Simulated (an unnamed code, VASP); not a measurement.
# Mg3CdS4 in VASP and in the unnamed code

```
Mg Cd S
1.0
     4.07304    0.00000    0.00000
     0.00000    4.07304    0.00000
     0.00000    0.00000   11.42894
Mg Cd S
3 1 4
Direct
  0.00000 0.00000 0.74457
  0.00000 0.00000 0.25543
  0.50000 0.50000 0.50000
  0.50000 0.50000 0.00000
  0.50000 0.00000 0.13444
  0.00000 0.50000 0.37772
  0.50000 0.00000 0.62228
  0.00000 0.50000 0.86556
```

Alike in both runs: functional PBE; k mesh 4 × 4 × 2; occupations gaussian, width 0.1 eV; no spin polarisation.

The unnamed code relaxed the structure, and its values are those at the end. VASP's run is a single point on that final structure, the one shown.

|  | VASP | unnamed code |
| --- | --- | --- |
| version | VASP 6.6.1 | unnamed code |
| potentials or method | VASP PAW PBE potentials, release 64 (Mg, Cd, S) | scalar-relativistic, plane waves, PAW |
| plane-wave cutoff (eV) | 600 | 420 |
| valence electrons in the cell | 42 | 74 |

|  | VASP | unnamed code | unnamed code less VASP |
| --- | --- | --- | --- |
| gap on the k mesh at the Fermi level (eV) | 2.55 | 2.55 | 0.000 |
| least direct gap on the mesh (eV) | 2.55 | 2.55 | 0.000 |
| pressure (GPa) | 0.3 | 0.3 | +0.02 |
| rms of the force components (eV/Å) | 0.019 | 0.005 | -0.0133 |

VASP's potentials hold 42 valence electrons a cell and the unnamed code's 74, so a difference there can come from the potentials and not from the codes.

Cost of the runs:

- unnamed code: 14 s of wall time on 1 thread of an Intel Xeon 6975P-C (Granite Rapids), started by `dft run input.yaml --threads 1 --pin off --max-ram 2560MiB --backend cpu --events-out ev --progress --plain --runs-dir out`.

Each time is that of a single run on a host shared with other jobs, which can slow it. The unnamed code's time covers its whole relaxation, of 4 steps. The unnamed code was a development build.
